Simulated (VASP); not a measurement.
Wanted: the native input for a VASP 6.6.1 run.

```
Task                   : single point
Functional             : PBE
Potentials or basis    : VASP PAW PBE potentials, release 64 (Mg, S)
Cutoff                 : 600 eV
k mesh                 : 6 × 6 × 4
Occupations            : gaussian, width 0.1 eV
Spin                   : no spin polarisation
Dipole correction      : no
Further INCAR settings : ALGO = Normal; EDIFF = 1e-06; NBANDS = 16
```

The structure of MgS lies in POSCAR:

```
MgS
1.0
    3.6978695164      0.0000000000      0.0000000000
    0.0000000000      3.6978695164      0.0000000000
    0.0000000000      0.0000000000      5.2295772139
Mg S
2 2
Direct
    0.0000000000      0.0000000000      0.0000000000
    0.5000000000      0.5000000000      0.5000000000
    0.5000000000      0.5000000000      0.0000000000
    0.0000000000      0.0000000000      0.5000000000
```

These files were run (other wordings do the same):

INCAR

```
PREC = Accurate
ENCUT = 600
EDIFF = 1E-6
ISMEAR = 0
SIGMA = 0.1
LREAL = F
LASPH = T
NELM = 120
ALGO = Normal
ISIF = 2
LWAVE = F
LCHARG = F
GGA = PE
NBANDS = 16
GGA_COMPAT = F
```

KPOINTS

```
regular mesh
0
Gamma
  6 6 4
```

Potentials or basis: VASP PAW PBE potentials, release 64 (Mg, S).

Launch:

```bash
$ cat potpaw_PBE.64/Mg/POTCAR potpaw_PBE.64/S/POTCAR > POTCAR
$ mpirun -np 1 vasp_std > vasp.out
```

It gave:

The pressure is -0.3 GPa and the band gap on the k mesh is 2.74 eV.

It took 37 s on 1 thread of Intel Xeon 8481C, with other jobs on the host, peak memory 0.2 GiB.
